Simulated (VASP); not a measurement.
Set up this calculation in VASP 6.6.1, as the native input.

```yaml
Task: single point
Functional: PBE
Potentials_or_basis: VASP PAW PBE potentials, release 64 (Al, C)
Cutoff: 520 eV
k_mesh: 1 × 1 × 1
Occupations: methfessel-paxton, width 0.1 eV
Spin: no spin polarisation
Dipole_correction: no
Further_INCAR_settings: LREAL = Auto; ALGO = Normal; EDIFF = 1e-06; NBANDS = 80
```

The structure of Al36C (a cell with a defect) lies in POSCAR:

```
Al36C
1.0
    0.0000000000      6.0583944000      6.0583944000
    6.0583944000      0.0000000000      6.0583944000
    8.0778592000      8.0778592000      0.0000000000
Al C
36 1
Direct
    0.0021006391     -0.0051618462     -0.0031520109
   -0.0071424865      0.0148067283      0.2448563352
   -0.0056755136      0.0037030438      0.5003724873
    0.0077309262      0.0020729915      0.7484541201
    0.0071545359      0.3347116193     -0.0080437153
   -0.0091893159      0.3427073846      0.2494379328
    0.0108508122      0.3388055258      0.4976893507
    0.0088612587      0.3286053810      0.7471326066
    0.0038401264      0.6707235831     -0.0051684486
   -0.0098987448      0.6602089986      0.2547513455
    0.0097879894      0.6703407259      0.4921063120
   -0.0041630667      0.6574884758      0.7560945727
    0.3400488420      0.0084415105     -0.0063825079
    0.3312992465     -0.0005853861      0.2520085396
    0.3464729863      0.0032069553      0.4923096456
    0.3295745322      0.0012578415      0.7546990297
    0.3323752742      0.3353227548      0.0000118224
    0.3374275204      0.3245384619      0.2485885122
    0.3355461638      0.3328617893      0.4989222887
    0.3287590521      0.3344300265      0.7557561786
    0.3408752160      0.6638888515     -0.0126794114
    0.3236481270      0.6867978090      0.2124071437
    0.3213866367      0.6736415180      0.5333390807
    0.3378984372      0.6608481944      0.7602931480
    0.6717675066     -0.0148426289      0.0056348469
    0.6615403745     -0.0083156521      0.2513551487
    0.6629485858      0.0042029287      0.5014079721
    0.6705692518     -0.0016375626      0.7560358319
    0.6741707836      0.3318654032     -0.0047018027
    0.6588915703      0.3407911179      0.2522155870
    0.6582025264      0.3348203115      0.5036243390
    0.6671574568      0.3294897737      0.7573367954
    0.6719154006      0.6688414838     -0.0029965241
    0.6395042555      0.6651693062      0.2640584525
    0.6778465100      0.6621610009      0.4978928699
    0.6715780174      0.6627525768      0.7488773139
    0.3816740620      0.5875662370      0.3841964713
```

These files were run (other wordings do the same):

INCAR

```
ALGO = Normal ; EDIFF = 1E-6
ENCUT = 520 ; GGA = PE
GGA_COMPAT = F ; ISIF = 2
ISMEAR = 1 ; LASPH = T
LCHARG = T ; LELF = T
LREAL = Auto ; LVHAR = T
LWAVE = F ; NBANDS = 80
NELM = 120 ; PREC = Accurate
SIGMA = 0.1
```

KPOINTS

```
k-points
0
Gamma
  1 1 1
```

Potentials or basis: VASP PAW PBE potentials, release 64 (Al, C).

Run with:

```console
$ cat potpaw_PBE.64/Al/POTCAR potpaw_PBE.64/C/POTCAR > POTCAR
$ mpirun -np 1 vasp_gam > vasp.out
```

It gave:

| Quantity | Value |
| --- | --- |
| Pressure | 1.5 GPa |
| Largest force | 0.276 eV/Å |

Caveat: the k points lie up to 0.90 Å⁻¹ apart, too coarse for converged energies, forces and pressures.

Run time: 94 s on 1 thread of Intel Xeon 8481C (shared host), peak memory 0.71 GiB.
